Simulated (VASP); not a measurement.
# AlN (Pm-3m) in VASP: single point with PBE

Aim: the single point of AlN with PBE.

Program: VASP 6.6.1. These are calculated values, not measurements. Logs are shortened: lines on timing, memory, paths and dates and some standing lists are left out, and cuts for length are marked.

## (1) The cell of the first run

The structure is cubic, space group Pm-3m (No. 221). Conventional cell: a = 2.848 Å, b = 2.848 Å, c = 2.848 Å, α = 90.00°, β = 90.00°, γ = 90.00°. Within 3.3 Å of Al (site symmetry m-3m) lie 8 N at 2.47 Å and 6 Al at 2.85 Å. N (site symmetry m-3m) has 8 Al at 2.47 Å and 6 N at 2.85 Å within 3.3 Å.

## (2) Single point, PBE

Contents of POSCAR:

```
AlN
1.0
    2.8483180000      0.0000000000      0.0000000000
    0.0000000000      2.8483180000      0.0000000000
    0.0000000000      0.0000000000      2.8483180000
Al N
1 1
Direct
    0.0000000000      0.0000000000      0.0000000000
    0.5000000000      0.5000000000      0.5000000000
```

Contents of INCAR.step1:

```
ALGO = Normal ; EDIFF = 1E-6
ENCUT = 520 ; GGA = PE
GGA_COMPAT = F ; ISIF = 2
ISMEAR = -1 ; LASPH = T
LCHARG = T ; LORBIT = 11
LREAL = F ; LWAVE = F
NBANDS = 11 ; NEDOS = 2001
NELM = 120 ; PREC = Accurate
SIGMA = 0.1
```

Contents of KPOINTS.step1:

```
k-points
0
Gamma
  12 12 12
```

Contents of INCAR.step2:

```
ALGO = Normal ; EDIFF = 1E-6
ENCUT = 520 ; GGA = PE
GGA_COMPAT = F ; ICHARG = 11
ISIF = 2 ; ISMEAR = -5
LASPH = T ; LCHARG = F
LORBIT = 11 ; LREAL = F
LWAVE = F ; NEDOS = 1001
NELM = 120 ; PREC = Accurate
SIGMA = 0.1
```

Contents of KPOINTS.step2:

```
k-points
0
Gamma
  18 18 18
```

Potentials or basis: VASP PAW PBE potentials, release 64 (Al, N).

The run is started by

```console
$ cat potpaw_PBE.64/Al/POTCAR potpaw_PBE.64/N/POTCAR > POTCAR
$ cp INCAR.step1 INCAR
$ cp KPOINTS.step1 KPOINTS
$ mpirun -np 1 vasp_std > vasp.out
$ cp INCAR.step2 INCAR
$ cp KPOINTS.step2 KPOINTS
$ mpirun -np 1 vasp_std > vasp.out
```

OUTCAR:

```text
EDIFF = 1E-6
   ENCUT = 520
   GGA = PE
   ICHARG = 11
   ISIF = 2
   ISMEAR = -5
   LASPH = T
   LORBIT = 11
   LREAL = F
   NELM = 120
   PREC = Accurate

 ion  position               nearest neighbor table
   1  0.000  0.000  0.000-   2 2.47   2 2.47   2 2.47   2 2.47   2 2.47   2 2.47   2 2.47   2 2.47

   2  0.500  0.500  0.500-   1 2.47   1 2.47   1 2.47   1 2.47   1 2.47   1 2.47   1 2.47   1 2.47

  LATTYP: Found a simple cubic cell.
 ALAT       =     2.8483180000

  Lattice vectors:

 A1 = (   2.8483180000,   0.0000000000,   0.0000000000)
 A2 = (   0.0000000000,   2.8483180000,   0.0000000000)
 A3 = (   0.0000000000,   0.0000000000,   2.8483180000)

Analysis of symmetry for initial positions (statically):
=====================================================================
 Subroutine PRICEL returns:
 Original cell was already a primitive cell.

 Routine SETGRP: Setting up the symmetry group for a
 simple cubic supercell.

 Subroutine GETGRP returns: Found 48 space group operations
 (whereof 48 operations were pure point group operations)
 out of a pool of 48 trial point group operations.

The static configuration has the point symmetry O_h .

Analysis of symmetry for dynamics (positions and initial velocities):
=====================================================================
 Subroutine PRICEL returns:
 Original cell was already a primitive cell.

 Routine SETGRP: Setting up the symmetry group for a
 simple cubic supercell.

 Subroutine GETGRP returns: Found 48 space group operations
 (whereof 48 operations were pure point group operations)
 out of a pool of 48 trial point group operations.

The dynamic configuration has the point symmetry O_h .

 Subroutine INISYM returns: Found 48 space group operations
 (whereof 48 operations are pure point group operations),
 and found     1 'primitive' translations

----------------------------------------------------------------------------------------

                                     Primitive cell

  volume of cell :      23.1082

  direct lattice vectors                    reciprocal lattice vectors
     2.848318000  0.000000000  0.000000000     0.351084394  0.000000000  0.000000000
     0.000000000  2.848318000  0.000000000     0.000000000  0.351084394  0.000000000
     0.000000000  0.000000000  2.848318000     0.000000000  0.000000000  0.351084394

  length of vectors
     2.848318000  2.848318000  2.848318000     0.351084394  0.351084394  0.351084394

  position of ions in fractional coordinates (direct lattice)
     0.000000000  0.000000000  0.000000000
     0.500000000  0.500000000  0.500000000

  ion indices of the primitive-cell ions
   primitive index   ion index
                 1           1
                 2           2

----------------------------------------------------------------------------------------

 KPOINTS: k-points

Automatic generation of k-mesh.
 Grid dimensions read from file:
 generate k-points for:   18   18   18

 Generating k-lattice:

  Cartesian coordinates                     Fractional coordinates (reciprocal lattice)
     0.019504689  0.000000000  0.000000000     0.055555556  0.000000000  0.000000000
     0.000000000  0.019504689  0.000000000     0.000000000  0.055555556  0.000000000
     0.000000000  0.000000000  0.019504689     0.000000000  0.000000000  0.055555556

  Length of vectors
     0.019504689  0.019504689  0.019504689

  Shift w.r.t. Gamma in fractional coordinates (k-lattice)
     0.000000000  0.000000000  0.000000000

 TETIRR: Found   2900 inequivalent tetrahedra from    34992

 Subroutine IBZKPT returns following result:
 ===========================================

 Found    220 irreducible k-points:

 Following reciprocal coordinates:
            Coordinates               Weight
  0.000000  0.000000  0.000000      1.000000
  0.055556  0.000000  0.000000      6.000000
  0.111111  0.000000  0.000000      6.000000
  0.166667  0.000000  0.000000      6.000000
  0.222222  0.000000  0.000000      6.000000
  0.277778  0.000000  0.000000      6.000000
[... 16 lines left out ...]
  0.277778  0.111111  0.000000     24.000000
  0.333333  0.111111  0.000000     24.000000
 [... further k-points ...]
   k-points           NKPTS =    220   k-points in BZ     NKDIM =    220   number of bands    NBANDS=      8
   number of dos      NEDOS =   1001   number of ions     NIONS =      2
   total plane-waves  NPLWV =  13824
   dimension x,y,z NGX =    24 NGY =   24 NGZ =   24
   dimension x,y,z NGXF=    48 NGYF=   48 NGZF=   48
   ions per type =               1   1
   NGX,Y,Z   is equivalent  to a cutoff of  14.01, 14.01, 14.01 a.u.
   NGXF,Y,Z  is equivalent  to a cutoff of  28.02, 28.02, 28.02 a.u.
 SYSTEM =  unknown system
   PREC   = accura    normal or accurate (medium, high low for compatibility)
   ISTART =      0    job   : 0-new  1-cont  2-samecut
   ICHARG =     11    charge: 1-file 2-atom 10-const
   ISPIN  =      1    spin polarized calculation?
   LNONCOLLINEAR =      F non collinear calculations
   LSORBIT =      F    spin-orbit coupling
   LASPH  =      T    aspherical Exc in radial PAW
   ENCUT  =  520.0 eV  38.22 Ry    6.18 a.u.   5.30  5.30  5.30*2*pi/ulx,y,z
   NELM   =    120;   NELMIN=  2; NELMDL=  0     # of ELM steps
   EDIFF  = 0.1E-05   stopping-criterion for ELM
   LREAL  =      F    real-space projection
   EDIFFG = 0.1E-04   stopping-criterion for IOM
   NSW    =      0    number of steps for IOM
   IBRION =     -1    ionic relax: 0-MD 1-quasi-New 2-CG
   NFREE  =      0    steps in history (QN), initial steepest desc. (CG)
   ISIF   =      2    stress and relaxation
   ISYM   =      2    0-nonsym 1-usesym 2-fastsym
   POTIM  = 0.5000    time-step for ionic-motion
   TEBEG  =    0.0;   TEEND  =   0.0 temperature during run
   PSTRESS=    0.0 pullay stress
   NELECT =       8.0000    total number of electrons
   NUPDOWN=      -1.0000    fix difference up-down
   EMIN   =  10.00;   EMAX   =-10.00  energy-range for DOS
   EFERMI =   0.00;   METHOD = LEGACY
   ISMEAR =    -5;   SIGMA  =   0.10  broadening in eV -4-tet -1-fermi 0-gaus
   EFERMI_NEDOS =   21; number of points for ismear=-14 and -15
   IALGO  =     38    algorithm
   IMIX   =      4    mixing-type and parameters
     AMIX     =   0.40;   BMIX     =  1.00
     AMIX_MAG =   1.60;   BMIX_MAG =  1.00
  volume/ion in A,a.u.               =      11.55        77.97
  Fermi-wavevector in a.u.,A,eV,Ry     =   1.149520  2.172277 17.978672  1.321395
  Thomas-Fermi vector in A             =   2.286189
   LORBIT       =     11    0 simple, 1 ext, 2 COOP (PROOUT), +10 PAW based schemes
   GGA     = PE    functional components
   LHFCALC =     F    Hartree Fock is set to
   AEXX    =    0.0000 exact exchange contribution
   IVDW    =     0    specifies the selected vdW correction
   LEPSILON=     F    determine dielectric tensor
   LRPA    =     F    only Hartree local field effects (RPA)
 non-spin polarized calculation
 Fermi weights with tetrahedron method with Bloechl corrections
  energy-cutoff  :      520.00
  volume of cell :       23.11
 maximum number of plane-waves:       639
 NGX is ok and might be reduce to    24

 number of electron       7.9999999 magnetization

 Free energy of the ion-electron system (eV)
  ---------------------------------------------------
  ext. energy  EPLUGINS =         0.00000000
  ---------------------------------------------------
  free energy    TOTEN  =       -10.85501686 eV

  energy without entropy =      -10.85501686  energy(sigma->0) =      -10.85501686

 E-fermi :   7.2593     XC(G=0): -10.9635

 val. band max:        7.3042126440   @ k =   0.4444   0.2222   0.0000
 cond. band min:       7.1606319045   @ k =   0.0556   0.0556   0.0000
 fundamental gap:     -0.1435807395
 Fermi energy:         7.2593497208

 k-point     1 :       0.0000    0.0000    0.0000
  band No.  band energies     occupation
      1      -8.4717      2.00000
      2       5.8753      2.00000
      3       6.2235      2.00000
      4       6.2235      2.00000
      5       6.2235      2.13369
      6      13.8971      0.00000
      7      13.8971      0.00000
      8      19.5450      0.00000

 k-point     2 :       0.0556    0.0000    0.0000
  band No.  band energies     occupation
      1      -8.4331      2.00000
      2       5.1964      2.00000
      3       6.2454      2.00000
      4       6.2454      2.00000
      5       6.7634      2.15121
      6      13.9488      0.00000
      7      13.9934      0.00000
      8      19.4858      0.00000

 k-point     3 :       0.1111    0.0000    0.0000
  band No.  band energies     occupation
      1      -8.3187      2.00000
      2       4.2626      2.00000
      3       6.3097      2.00000
      4       6.3097      2.00000
      5       7.3232      0.20283
      6      14.1031      0.00000
      7      14.1960      0.00000
      8      19.3078      0.00000

 k-point     4 :       0.1667    0.0000    0.0000
  band No.  band energies     occupation
      1      -8.1332      2.00000
      2       3.2655      2.00000
      3       6.4111      2.00000
      4       6.4111      2.00000
      5       7.8091      0.00000
      6      14.3141      0.00000
      7      14.3577      0.00000
      8      19.0217      0.00000

 k-point     5 :       0.2222    0.0000    0.0000
  band No.  band energies     occupation
      1      -7.8855      2.00000
      2       2.2667      2.00000
      3       6.5405      2.00000
      4       6.5405      2.00000
      5       8.2630      0.00000
      6      14.2126      0.00000
      7      14.7075      0.00000
      8      18.6517      0.00000
[... 177 lines left out ...]
 k-point    22 :       0.2222    0.1111    0.0000
  band No.  band energies     occupation
      1      -7.7404      2.00000
      2       2.3516      2.00000
      3       5.3145      2.00000
      4       6.6226      2.00000
      5       9.1222      0.00000
      6      13.9940      0.00000
      7      14.7134      0.00000
      8      18.6595      0.00000

 k-point    23 :       0.2778    0.1111    0.0000
  band No.  band energies     occupation
      1      -7.4505      2.00000
      2       1.4544      2.00000
      3       5.4905      2.00000
      4       6.7653      2.00000
      5       9.5354      0.00000
      6      13.5630      0.00000
      7      14.8489      0.00000
      8      18.3154      0.00000

 k-point    24 :       0.3333    0.1111    0.0000
  band No.  band energies     occupation
      1      -7.1399      2.00000
      2       0.6369      2.00000
      3       5.6982      2.00000
      4       6.9064      2.00000
      5       9.9419      0.00000
      6      13.0190      0.00000
      7      14.9539      0.00000
      8      17.9657      0.00000

 [... further k-points ...]
[... 5 lines left out ...]
  --------------------------------------------------------------------------------------
  -------------------------------------------------------------------------------------
  Total       -3.9412066     -3.9412066     -3.9412066     -0.0000000      0.0000000      0.0000000
  in kB     -273.2589309   -273.2589309   -273.2589309     -0.0000000      0.0000000      0.0000000
  external PRESSURE =    -273.2589309 kB  Pullay stress =       0.0000000 kB

 VOLUME and BASIS-vectors are now :
 -----------------------------------------------------------------------------
  energy-cutoff  :      520.00
  volume of cell :       23.11
      direct lattice vectors                 reciprocal lattice vectors
     2.848318000  0.000000000  0.000000000     0.351084394  0.000000000  0.000000000
     0.000000000  2.848318000  0.000000000     0.000000000  0.351084394  0.000000000
     0.000000000  0.000000000  2.848318000     0.000000000  0.000000000  0.351084394

 POSITION                                       TOTAL-FORCE (eV/Angst)
 -----------------------------------------------------------------------------------
      0.00000      0.00000      0.00000         0.000000      0.000000      0.000000
      1.42416      1.42416      1.42416         0.000000      0.000000      0.000000
 -----------------------------------------------------------------------------------
    total drift:                                0.000000     -0.000000     -0.000000

  FREE ENERGIE OF THE ION-ELECTRON SYSTEM (eV)
  ---------------------------------------------------
  free  energy   TOTEN  =       -10.8550168649 eV

  energy  without entropy=      -10.8550168649  energy(sigma->0) =      -10.85501686

 total charge

# of ion       s       p       d       tot
------------------------------------------
    1        0.345   0.246   0.000   0.591
    2        1.296   2.237   0.000   3.534
--------------------------------------------------
tot          1.641   2.483   0.000   4.125
```

Wall time 16 s (1 thread of Intel Xeon Platinum 8375C at 2.90GHz (Ice Lake), shared host); peak memory 0.16 GiB.

Results:

- Valence electrons inside the program's atomic spheres: Al 0.59; N 3.53

Levels at points of the mesh, in eV from the Fermi level:
```
           k point  band 2  band 3  band 4  band 5  band 6  band 7
(0.00, 0.00, 0.00)   -1.38   -1.04   -1.04   -1.04    6.64    6.64
(0.50, 0.00, 0.00)   -8.09   -0.19   -0.19    2.90    5.10    9.55
(0.50, 0.50, 0.00)   -5.41   -5.41   -1.54    0.50    7.50    7.50
(0.50, 0.50, 0.50)   -3.38   -3.38   -3.38    1.60    1.60    1.60
```
